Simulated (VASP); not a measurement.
## Lu: relaxation of cell and atoms with r2SCAN

Crystal: Lu.

```xyz
1
Lattice="0.0000 2.4500 2.4500 2.4500 0.0000 2.4500 2.4500 2.4500 0.0000" Properties=species:S:1:pos:R:3 pbc="T T T"
Lu    0.0000    0.0000    0.0000
```

This isn't the form of Lu at room conditions, which is hcp.

| Quantity | Value |
| --- | --- |
| Program | VASP 6.6.1 |
| Task | relaxation of cell and atoms |
| Functional | r2SCAN |
| Potentials or basis | VASP PAW PBE potentials, release 64 (Lu) |
| Cutoff | 660 eV |
| k mesh | 8 × 8 × 8 |
| Occupations | methfessel-paxton, width 0.05 eV |
| Spin | no spin polarisation |
| Dipole correction | no |
| Further INCAR settings | ALGO = Normal; EDIFF = 1e-07; IBRION = 2; EDIFFG = -0.02; NSW = 80; ISIF = 3 |

```yaml
Relaxed_volume: 29.24 Å³/atom
Relaxed_cell: a = 3.458 Å, b = 3.458 Å, c = 3.458 Å, α = 60.00°, β = 60.00°, γ = 60.00°
Space_group_after_relaxing_to_0.1_Å: Fm-3m (No. 225)
Ionic_steps: 2
Pressure_after_relaxing: 0.1 GPa
Band_gap_on_the_k_mesh: zero (an odd number of electrons rules out a gap without spin polarisation)
```

Final structure:
```
CELL_PARAMETERS angstrom
0.00000 2.44533 2.44533
2.44533 0.00000 2.44533
2.44533 2.44533 0.00000
ATOMIC_POSITIONS crystal
Lu 0.00000 0.00000 0.00000
```

Levels at points of the mesh, in eV from the Fermi level:
| k point | band 10 | band 11 | band 12 | band 13 | band 14 | band 15 |
| --- | --- | --- | --- | --- | --- | --- |
| (0.00, 0.00, 0.00) | -5.13 | -5.13 | -5.13 | 2.49 | 2.49 | 2.49 |
| (0.50, 0.00, 0.00) | -5.15 | -5.13 | -2.63 | 0.12 | 2.26 | 2.26 |
| (0.50, 0.50, 0.00) | -5.16 | -5.16 | -2.09 | -0.79 | 1.82 | 6.77 |

Wall time 7.9 min on 1 thread of Intel Xeon 8481C, on a shared host, peak memory 0.2 GiB.

Caveat: the PAW data sets were made with another functional, which shifts forces and pressure a little; spin-orbit coupling is left out, which moves the levels of the heavy elements.
